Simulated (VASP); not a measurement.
The system is BeCd2S3.

```
Be Cd S
1.0
     4.19504    0.00000    0.00000
    -2.09752    3.63301    0.00000
     0.00000    0.00000    8.83469
Be Cd S
1 2 3
Direct
  0.66667 0.33333 0.00000
  0.33333 0.66667 0.24624
  0.33333 0.66667 0.75376
  0.66667 0.33333 0.50000
  0.00000 0.00000 0.00000
  0.00000 0.00000 0.50000
```

The cell was generated, and may not be a known phase.

* Program: VASP 6.6.1
* Task: relaxation of cell and atoms
* Functional: PBE
* Potentials or basis: VASP PAW PBE potentials, release 64 (Be, Cd, S)
* Cutoff: 550 eV
* k mesh: 12 × 12 × 4
* Occupations: gaussian, width 0.1 eV
* Spin: no spin polarisation

At the start: pressure -3.7 GPa; volume 22.44 Å³/atom.

**Question.** How do energy, volume and symmetry change on relaxing?

**Answer.** Over 33 steps the energy falls by 158.4 meV/atom and the volume is 26.14 Å³/atom (+16.5 %); space group P-6m2 (No. 187, to 0.1 Å) before and after.

Step by step:
```csv
step,energy change (eV),largest force (eV/Å),pressure (GPa),volume (Å³)
1,0.0000,0.1675,-3.65,134.65
2,-0.1515,0.1674,-0.69,124.91
3,-0.1565,0.1651,0.04,123.01
4,-0.1565,0.1648,0.13,122.78
5,-0.1593,0.1478,0.13,122.84
6,-0.1662,0.0965,0.15,123.03
7,-0.1728,0.0008,0.20,123.39
8,-0.1730,0.0187,0.22,123.46
9,-0.1746,0.0200,-0.26,125.15
10,-0.1746,0.0199,-0.24,125.09
11,-0.1758,0.0220,-0.27,125.38
12,-0.1802,0.0288,-0.35,126.24
13,-0.1924,0.0444,-0.49,127.93
14,-0.2320,0.0850,-0.68,131.19
15,-0.3849,0.1909,-0.77,137.19
16,-0.8160,0.1975,0.02,147.24
17,0.2709,0.0292,3.02,160.05
18,-0.8651,0.1934,0.54,149.31
19,-0.8820,0.1590,1.50,152.61
20,-0.8885,0.1680,1.29,151.94
21,-0.8737,0.1144,-1.46,163.27
22,-0.9103,0.1434,0.00,156.74
23,-0.9179,0.1237,-0.05,157.85
24,-0.9232,0.0995,-0.12,159.70
25,-0.9287,0.0918,-0.04,158.98
26,-0.9404,0.0667,0.22,156.80
27,-0.9417,0.0001,0.79,152.49
28,-0.9450,0.0316,0.52,154.44
29,-0.9473,0.0258,0.37,154.77
30,-0.9495,0.0129,0.06,155.51
31,-0.9496,0.0123,0.05,155.65
32,-0.9501,0.0104,0.02,156.04
33,-0.9505,0.0066,-0.03,156.82
```

Final structure:
```xyz
6
Lattice="3.7240 0.0000 0.0000 -1.8620 3.2251 0.0000 0.0000 0.0000 13.0575" Properties=species:S:1:pos:R:3 pbc="T T T"
Be    1.8620    1.0750    0.0000
Cd    0.0000    2.1500    3.2677
Cd    0.0000    2.1500    9.7898
S     1.8620    1.0750    6.5288
S     0.0000    0.0000   13.0575
S     0.0000    0.0000    6.5288
```

Caveat: the volume moved by over 15 % at a fixed basis, so the end points are rough.

Cost: the PBE cell relaxation behind this (6 atoms in its input) took 11 min (wall time) on 8 MPI ranks of Intel Xeon Platinum 8375C (Ice Lake). Command: `mpirun -np 8 vasp_std > vasp.out`. The host was shared, so the time is rough.
